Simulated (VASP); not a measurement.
# ZnS (Fm-3m) in VASP: a series of runs, part 2 of 2

VASP 6.6.1.

## 3. Single point, r2SCAN (13.62 Å³/atom)

This run uses another cell than the first one, of 13.62 Å³/atom.

POSCAR

```
ZnS
1.0
    0.0000000000      2.3881233494      2.3881233494
    2.3881233494      0.0000000000      2.3881233494
    2.3881233494      2.3881233494      0.0000000000
S Zn
1 1
Direct
    0.0000000000      0.0000000000      0.0000000000
    0.5000000000      0.5000000000      0.5000000000
```

INCAR.step1

```
PREC = Accurate
ENCUT = 550
ISMEAR = 0
SIGMA = 0.05
LREAL = F
LASPH = T
NELM = 120
NBANDS = 16
GGA = PE
ALGO = Normal
EDIFF = 1E-5
LWAVE = T
LCHARG = F
GGA_COMPAT = F
```

INCAR.step2

```
PREC = Accurate
ENCUT = 550
EDIFF = 1E-6
ISMEAR = 0
SIGMA = 0.05
LREAL = F
LASPH = T
NELM = 120
ALGO = Normal
ISIF = 2
LWAVE = F
LCHARG = T
METAGGA = R2SCAN
LMIXTAU = T
LELF = T
LVHAR = T
NBANDS = 16
ISTART = 1
GGA_COMPAT = F
```

KPOINTS

```
Automatic mesh
0
Gamma
  12 12 12
```

Potentials or basis: VASP PAW PBE potentials, release 64 (S, Zn).

Started as:

```console
$ cat potpaw_PBE.64/S/POTCAR potpaw_PBE.64/Zn/POTCAR > POTCAR
$ cp INCAR.step1 INCAR
$ mpirun -np 1 vasp_std > vasp.out
$ cp INCAR.step2 INCAR
$ mpirun -np 1 vasp_std > vasp.out
```

It took 4.3 min on 1 thread of Intel Xeon 8259CL, shared host; peak memory 0.16 GiB.

The run converged. Its results:

```yaml
Free_energy: -17.8875 eV
Pressure: 25.2 GPa
Band_gap_on_the_k_mesh: 0.08 eV (least direct gap 3.54 eV)
```

Levels at points of the mesh, in eV from the valence-band top:
| k point | band 5 | band 6 | band 7 | band 8 | band 9 | band 10 | band 11 | band 12 | band 13 | band 14 |
| --- | --- | --- | --- | --- | --- | --- | --- | --- | --- | --- |
| (0.00, 0.00, 0.00) | -7.00 | -7.00 | -0.90 | -0.90 | -0.90 | 4.21 | 9.42 | 9.42 | 9.42 | 13.05 |
| (0.50, 0.00, 0.00) | -6.73 | -6.73 | -6.01 | -0.07 | -0.07 | 4.44 | 5.80 | 5.80 | 10.05 | 15.27 |
| (0.50, 0.50, 0.00) | -6.65 | -6.65 | -5.96 | -3.46 | -3.46 | 0.08 | 5.30 | 14.88 | 15.24 | 15.24 |

Caveat: the cell stands under pressure; semilocal functionals underestimate gaps, and a narrow one can read as zero; the PAW data sets were made with another functional, which shifts forces and pressure a little. A k mesh can miss the band edges.

## 4. Single point, r2SCAN (14.27 Å³/atom)

This run uses another cell than the first one, of 14.27 Å³/atom.

POSCAR

```
ZnS
1.0
    0.0000000000      2.4254438048      2.4254438048
    2.4254438048      0.0000000000      2.4254438048
    2.4254438048      2.4254438048      0.0000000000
S Zn
1 1
Direct
    0.0000000000      0.0000000000      0.0000000000
    0.5000000000      0.5000000000      0.5000000000
```

INCAR.step1

```
SYSTEM = ZnS
PREC = Accurate
ENCUT = 550
ISMEAR = 0
SIGMA = 0.05
LREAL = .FALSE.
LASPH = .TRUE.
NELM = 120
NBANDS = 16
GGA = PE
ALGO = Normal
EDIFF = 1E-5
LWAVE = .TRUE.
LCHARG = .FALSE.
GGA_COMPAT = .FALSE.
```

INCAR.step2

```
SYSTEM = ZnS
PREC = Accurate
ENCUT = 550
EDIFF = 1E-6
ISMEAR = 0
SIGMA = 0.05
LREAL = .FALSE.
LASPH = .TRUE.
NELM = 120
ALGO = Normal
ISIF = 2
LWAVE = .FALSE.
LCHARG = .FALSE.
METAGGA = R2SCAN
LMIXTAU = .TRUE.
NBANDS = 16
ISTART = 1
GGA_COMPAT = .FALSE.
```

KPOINTS

```
Automatic mesh
0
G
  12 12 12
  0 0 0
```

Started as:

```console
$ cat potpaw_PBE.64/S/POTCAR potpaw_PBE.64/Zn/POTCAR > POTCAR
$ cp INCAR.step1 INCAR
$ mpirun -np 1 vasp_std > vasp.out
$ cp INCAR.step2 INCAR
$ mpirun -np 1 vasp_std > vasp.out
```

It took 4.3 min on 1 thread of Intel Xeon 8259CL, shared host; peak memory 0.15 GiB.

It converged, with:

- Free energy: -18.0558 eV
- Pressure: 16.6 GPa
- Band gap on the k mesh: 0.11 eV (least direct gap 3.33 eV)

Levels at points of the mesh, in eV from the valence-band top:
```csv
k point,band 7,band 8,band 9,band 10,band 11,band 12
"(0.00, 0.00, 0.00)",-0.82,-0.82,-0.82,3.77,9.47,9.47
"(0.50, 0.00, 0.00)",-5.86,-0.07,-0.07,4.46,5.89,5.89
"(0.50, 0.50, 0.00)",-5.89,-3.22,-3.22,0.11,5.46,14.37
```

Caveat: the cell stands under pressure; semilocal functionals underestimate gaps, and a narrow one can read as zero; the PAW data sets were made with another functional, which shifts forces and pressure a little. A k mesh can miss the band edges.

## 5. Single point, r2SCAN (14.92 Å³/atom)

This run uses another cell than the first one, of 14.92 Å³/atom.

POSCAR

```
ZnS
1.0
    0.0000000000      2.4616497964      2.4616497964
    2.4616497964      0.0000000000      2.4616497964
    2.4616497964      2.4616497964      0.0000000000
S Zn
1 1
Direct
    0.0000000000      0.0000000000      0.0000000000
    0.5000000000      0.5000000000      0.5000000000
```

INCAR.step1 is that of step 4.

INCAR.step2 is that of step 4.

KPOINTS

```
regular mesh
0
G
  12 12 12
  0 0 0
```

Started as:

```console
$ cat potpaw_PBE.64/S/POTCAR potpaw_PBE.64/Zn/POTCAR > POTCAR
$ cp INCAR.step1 INCAR
$ mpirun -np 1 vasp_std > vasp.out
$ cp INCAR.step2 INCAR
$ mpirun -np 1 vasp_std > vasp.out
```

Wall time 4.2 min (1 thread of Intel Xeon 8259CL, shared host); peak memory 0.15 GiB.

The run converged. Its results:

| Item | Value |
| --- | --- |
| Free energy | -18.1620 eV |
| Pressure | 9.8 GPa |
| Band gap on the k mesh | 0.13 eV (least direct gap 3.13 eV) |

Levels at points of the mesh, in eV from the valence-band top:
| k point | band 7 | band 8 | band 9 | band 10 | band 11 | band 12 |
| --- | --- | --- | --- | --- | --- | --- |
| (0.00, 0.00, 0.00) | -0.74 | -0.74 | -0.74 | 3.37 | 9.51 | 9.51 |
| (0.50, 0.00, 0.00) | -5.73 | -0.08 | -0.08 | 4.47 | 5.97 | 5.97 |
| (0.50, 0.50, 0.00) | -5.85 | -3.00 | -3.00 | 0.13 | 5.59 | 13.89 |

Caveat: the cell stands under pressure; semilocal functionals underestimate gaps, and a narrow one can read as zero; the PAW data sets were made with another functional, which shifts forces and pressure a little. A k mesh can miss the band edges.

## 6. Single point, r2SCAN (15.57 Å³/atom)

This run uses another cell than the first one, of 15.57 Å³/atom.

POSCAR

```
ZnS
1.0
    0.0000000000      2.4968209739      2.4968209739
    2.4968209739      0.0000000000      2.4968209739
    2.4968209739      2.4968209739      0.0000000000
S Zn
1 1
Direct
    0.0000000000      0.0000000000      0.0000000000
    0.5000000000      0.5000000000      0.5000000000
```

INCAR.step1

```
SYSTEM = ZnS
PREC = Accurate ; ENCUT = 550
ISMEAR = 0 ; SIGMA = 0.05
LREAL = .FALSE. ; LASPH = .TRUE.
NELM = 120 ; NBANDS = 16
GGA = PE ; ALGO = Normal
EDIFF = 1E-5 ; LWAVE = .TRUE.
LCHARG = .FALSE. ; GGA_COMPAT = .FALSE.
```

INCAR.step2

```
SYSTEM = ZnS
PREC = Accurate ; ENCUT = 550
EDIFF = 1E-6 ; ISMEAR = 0
SIGMA = 0.05 ; LREAL = .FALSE.
LASPH = .TRUE. ; NELM = 120
ALGO = Normal ; ISIF = 2
LWAVE = .FALSE. ; LCHARG = .FALSE.
METAGGA = R2SCAN ; LMIXTAU = .TRUE.
NBANDS = 16 ; ISTART = 1
GGA_COMPAT = .FALSE.
```

KPOINTS

```
Automatic mesh
0
G
  12 12 12
  0 0 0
```

Potentials or basis: VASP PAW PBE potentials, release 64 (S, Zn).

Started as:

```console
$ cat potpaw_PBE.64/S/POTCAR potpaw_PBE.64/Zn/POTCAR > POTCAR
$ cp INCAR.step1 INCAR
$ mpirun -np 1 vasp_std > vasp.out
$ cp INCAR.step2 INCAR
$ mpirun -np 1 vasp_std > vasp.out
```

It took 3.1 min on 1 thread of Intel Xeon 8259CL, shared host; peak memory 0.16 GiB.

It converged, with:

```yaml
Free_energy: -18.2192 eV
Pressure: 4.7 GPa
Band_gap_on_the_k_mesh: 0.14 eV (least direct gap 2.94 eV)
```

Levels at points of the mesh, in eV from the valence-band top:
| k point | band 6 | band 7 | band 8 | band 9 | band 10 | band 11 | band 12 | band 13 |
| --- | --- | --- | --- | --- | --- | --- | --- | --- |
| (0.00, 0.00, 0.00) | -6.56 | -0.67 | -0.67 | -0.67 | 3.01 | 9.54 | 9.54 | 9.54 |
| (0.50, 0.00, 0.00) | -6.38 | -5.61 | -0.09 | -0.09 | 4.48 | 6.03 | 6.03 | 8.73 |
| (0.50, 0.50, 0.00) | -5.82 | -5.74 | -2.80 | -2.80 | 0.14 | 5.72 | 13.44 | 13.89 |

Caveat: the cell stands under pressure; semilocal functionals underestimate gaps, and a narrow one can read as zero; the PAW data sets were made with another functional, which shifts forces and pressure a little. A k mesh can miss the band edges.

## 7. Single point, r2SCAN (16.86 Å³/atom)

This run uses another cell than the first one, of 16.86 Å³/atom.

POSCAR

```
ZnS
1.0
    0.0000000000      2.5643350745      2.5643350745
    2.5643350745      0.0000000000      2.5643350745
    2.5643350745      2.5643350745      0.0000000000
S Zn
1 1
Direct
    0.0000000000      0.0000000000      0.0000000000
    0.5000000000      0.5000000000      0.5000000000
```

INCAR.step1

```
SYSTEM = ZnS
ALGO = Normal ; EDIFF = 1E-5
ENCUT = 550 ; GGA = PE
GGA_COMPAT = .FALSE. ; ISMEAR = 0
LASPH = .TRUE. ; LCHARG = .FALSE.
LREAL = .FALSE. ; LWAVE = .TRUE.
NBANDS = 16 ; NELM = 120
PREC = Accurate ; SIGMA = 0.05
```

INCAR.step2

```
SYSTEM = ZnS
ALGO = Normal ; EDIFF = 1E-6
ENCUT = 550 ; GGA_COMPAT = .FALSE.
ISIF = 2 ; ISMEAR = 0
ISTART = 1 ; LASPH = .TRUE.
LCHARG = .TRUE. ; LELF = .TRUE.
LMIXTAU = .TRUE. ; LREAL = .FALSE.
LVHAR = .TRUE. ; LWAVE = .FALSE.
METAGGA = R2SCAN ; NBANDS = 16
NELM = 120 ; PREC = Accurate
SIGMA = 0.05
```

KPOINTS

```
k-points
0
G
  12 12 12
  0 0 0
```

Started as:

```console
$ cat potpaw_PBE.64/S/POTCAR potpaw_PBE.64/Zn/POTCAR > POTCAR
$ cp INCAR.step1 INCAR
$ mpirun -np 1 vasp_std > vasp.out
$ cp INCAR.step2 INCAR
$ mpirun -np 1 vasp_std > vasp.out
```

Run time: 3.1 min. Hardware: 1 thread of Intel Xeon 8259CL, shared host; peak memory 0.16 GiB.

It converged, with:

| Quantity | Value |
| --- | --- |
| Free energy | -18.2236 eV |
| Pressure | -3.2 GPa |
| Band gap on the k mesh | 0.15 eV (least direct gap 2.61 eV) |

Levels at points of the mesh, in eV from the valence-band top:
```csv
k point,band 6,band 7,band 8,band 9,band 10,band 11,band 12,band 13
"(0.00, 0.00, 0.00)",-6.39,-0.56,-0.56,-0.56,2.39,9.58,9.58,9.58
"(0.50, 0.00, 0.00)",-6.24,-5.38,-0.10,-0.10,4.47,6.11,6.11,7.96
"(0.50, 0.50, 0.00)",-5.80,-5.13,-2.46,-2.46,0.15,5.92,12.62,13.13
```

Caveat: the cell stands under tension; semilocal functionals underestimate gaps, and a narrow one can read as zero; the PAW data sets were made with another functional, which shifts forces and pressure a little.

## 8. Overview

```csv
cell,gap on the mesh (eV),pressure (GPa)
"a = 3.323 Å, angles 60.0°, 2 atoms",0.04,35.8
"a = 3.377 Å, angles 60.0°, 2 atoms",0.08,25.2
"a = 3.430 Å, angles 60.0°, 2 atoms",0.11,16.6
"a = 3.481 Å, angles 60.0°, 2 atoms",0.13,9.8
"a = 3.531 Å, angles 60.0°, 2 atoms",0.14,4.7
"a = 3.627 Å, angles 60.0°, 2 atoms",0.15,-3.2
```

Alike in all rows: task single point; level r2SCAN; potentials or basis VASP PAW PBE potentials, release 64 (S, Zn); no spin polarisation; k mesh 12 × 12 × 12; cutoff (eV) 550; smearing gaussian 0.05 eV.

Caveats: semilocal functionals underestimate gaps, and a narrow one can read as zero; the PAW data sets were made with another functional, which shifts forces and pressure a little; the cell stands under pressure (at least some runs); the smearing spreads over this small gap (at least some runs); the cell stands under tension (at least some runs).

Total energies depend on the potentials used, so only differences within one code and one set of settings carry meaning.
